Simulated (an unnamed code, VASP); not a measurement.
# One calculation of GaAs, two programs

```
Ga As
1.0
     1.85721   -1.91749    0.00000
     1.85721    1.91749    0.00000
     0.00000    0.00000    7.15357
Ga As
1 1
Direct
  0.50000 0.50000 0.50000
  0.00000 0.00000 0.50000
```

Alike in both runs: task relaxation of cell and atoms; functional PBE; k mesh 6 × 6 × 4; occupations gaussian, width 0.1 eV; no spin polarisation.

|  | VASP | unnamed code |
| --- | --- | --- |
| version | VASP 6.6.1 | unnamed code |
| potentials or method | VASP PAW PBE potentials, release 64 (Ga_d, As), cutoff 600 eV | scalar-relativistic, plane waves, PAW |
| valence electrons in the cell | 18 | 28 |

The unnamed code gave:

```
gap on the k mesh at the Fermi level, each at its own relaxed structure (eV) : none
relaxed volume (Å³/atom)                                                     : 20.56
relaxed cell length with the largest relative difference (Å)                 : 3.684
```

Problem. Estimate VASP's values.

Solution. gap on the k mesh at the Fermi level, each at its own relaxed structure (eV): none; relaxed volume (Å³/atom): 46.78; relaxed cell length with the largest relative difference (Å): 7.145.

A gap of «none» marks a metal or a gap that the smearing closes. One of these differences is far larger than is usual between the two programs; its cause wasn't traced. VASP's potentials hold 18 valence electrons a cell and the unnamed code's 28, so a difference there can come from the potentials and not from the codes.

The k mesh is coarse, so the values compare programs but aren't converged. Noted on VASP's run: the volume moved by over 15 %.

How long it took:

- unnamed code: 64 s of wall time on 1 thread of an Arm Neoverse V2, started by `dft run input.yaml --threads 1 --pin off --max-ram 2048MiB --backend cpu --events-out ev --progress --plain --runs-dir out`.

Each time is that of a single run on a shared host, so it is rough. The unnamed code's time covers its whole relaxation, of 29 steps. The unnamed code was a development build.
